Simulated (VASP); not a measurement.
Al2O3: relaxation of cell and atoms with PBE

Crystal: Al2O3.

```
CELL_PARAMETERS angstrom
2.35826 1.36154 2.38649
-2.35826 1.36154 2.38649
0.00000 -2.72308 2.38649
ATOMIC_POSITIONS crystal
Al 0.29932 0.29932 0.29932
Al 0.70068 0.70068 0.70068
O 0.19724 0.80276 0.50000
O 0.50000 0.19724 0.80276
O 0.80276 0.50000 0.19724
```

```yaml
Program: VASP 6.6.1
Task: relaxation of cell and atoms
Functional: PBE
Potentials_or_basis: VASP PAW PBE potentials, release 64 (Al, O)
Cutoff: 600 eV
k_mesh: 6 × 6 × 6
Occupations: gaussian, width 0.02 eV
Spin: no spin polarisation
Dipole_correction: no
Further_INCAR_settings: ALGO = Normal; EDIFF = 1e-07; IBRION = 2; EDIFFG = -0.01; NSW = 100; ISIF = 3
```

```yaml
Relaxed_volume: 9.18 Å³/atom
Relaxed_cell: a = 3.618 Å, b = 3.618 Å, c = 3.618 Å, α = 81.29°, β = 81.29°, γ = 81.29°
Space_group_after_relaxing_to_0.05_Å: R32 (No. 155)
Energy_gained_by_relaxing: 0.0 meV/atom
Ionic_steps: 3
Pressure_after_relaxing: 0.0 GPa
Largest_force_after_relaxing: 0.009 eV/Å
Band_gap_on_the_k_mesh: 3.38 eV, indirect (least direct gap 4.39 eV)
```

Forces in eV/Å, atoms in the order of the input:
```
Al   0.000  0.000  0.009
Al   0.000  0.000 -0.009
O    0.000  0.000  0.000
O    0.000  0.000  0.000
O    0.000  0.000  0.000
```

The path:
```csv
step,energy change (eV),largest force (eV/Å),pressure (GPa),volume (Å³)
1,0.0000,0.0103,-0.42,45.98
2,-0.0001,0.0081,0.32,45.82
3,-0.0001,0.0091,0.01,45.88
```

Final structure:
```
Al O
1.0
     2.35696    1.36079    2.38436
    -2.35696    1.36079    2.38436
     0.00000   -2.72158    2.38436
Al O
2 3
Cartesian
  0.0000 0.0000 2.1413
  0.0000 0.0000 5.0117
  -1.4272 0.0000 3.5765
  0.7136 -1.2360 3.5765
  0.7136 1.2360 3.5765
```

Levels at points of the mesh, in eV from the valence-band top:
| k point | band 8 | band 9 | band 10 | band 11 | band 12 | band 13 | band 14 | band 15 | band 16 |
| --- | --- | --- | --- | --- | --- | --- | --- | --- | --- |
| (0.00, 0.00, 0.00) | -3.41 | -3.41 | -1.40 | -1.40 | -1.02 | 3.38 | 7.29 | 7.29 | 8.47 |
| (0.50, 0.00, 0.00) | -3.03 | -2.66 | -2.35 | -1.68 | -1.24 | 5.28 | 7.00 | 7.75 | 10.63 |
| (0.50, 0.50, 0.00) | -3.41 | -2.77 | -1.79 | -1.55 | -0.17 | 6.60 | 7.35 | 7.66 | 10.79 |
| (0.50, 0.50, 0.50) | -3.92 | -1.87 | -1.87 | -0.39 | -0.39 | 8.56 | 8.56 | 9.08 | 9.82 |

Wall time 27 s on 1 thread of Intel(R) Xeon(R) 6975P-C (Granite Rapids), with other jobs on the host, peak memory 0.17 GiB.

A k mesh can miss the band edges.
